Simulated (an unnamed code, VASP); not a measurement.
## One calculation of Si8O15, two programs

```
Si O
1.0
     0.00000    5.08139    7.09441
     5.08139    0.00000    7.09441
     5.08139    5.08139    0.00000
Si O
8 15
Cartesian
  3.7150 3.7465 3.5048
  8.9761 8.8421 10.5953
  3.7435 1.1593 5.3349
  3.8877 6.2441 5.3203
  6.3489 4.1289 8.6639
  6.3743 8.8678 8.8880
  1.2803 1.3917 -0.0584
  6.3465 6.1211 7.2877
  4.8738 3.5904 2.3791
  4.8540 3.9205 9.2918
  4.8804 6.3903 6.6035
  4.8714 6.6920 13.5108
  4.1920 4.8034 4.6391
  9.3628 9.9907 11.6752
  6.7348 2.7465 7.8643
  6.7566 7.5125 8.0603
  1.3480 0.0493 0.8698
  2.3612 4.2978 2.7816
  7.4286 9.0234 10.1218
  7.4483 5.8607 6.1107
  2.3423 6.3115 5.8163
  3.4325 2.3204 4.2356
  9.2219 7.3956 11.2932
```

Alike in both runs: functional PBE; k mesh 1 × 1 × 1; occupations fermi-dirac, width 0.01 eV; no spin polarisation.

The unnamed code relaxed the structure, and its values are those at the end. VASP's run is a single point on that final structure, the one shown.

|  | VASP | unnamed code |
| --- | --- | --- |
| version | VASP 6.6.1 | unnamed code |
| potentials or method | VASP PAW PBE potentials, release 64 (Si, O), cutoff 520 eV | plane-wave PAW DFT |
| valence electrons in the cell | 122 | 122 |

The unnamed code gave:

- rms of the force components (eV/Å): 0.005

Problem. Estimate VASP's values.

Solution. rms of the force components (eV/Å): 0.012.

Run times:

|  | unnamed code | VASP |
| --- | --- | --- |
| wall time | 12 s | not given |
| run on | 2 threads | 1 core |
| processor | AMD EPYC 7R13 (Zen 3) | Intel Xeon Platinum 8488C (Sapphire Rapids) |
| GPUs | 1 NVIDIA H100 GPU | none |
| launch command | not recorded | `mpirun -np 1 vasp_gam > vasp.out` |

Each time is that of a single run on a host shared with other jobs, which can slow it. The unnamed code's time covers its whole relaxation, of 23 steps. The unnamed code was a development build. These times show the scale of the cost.
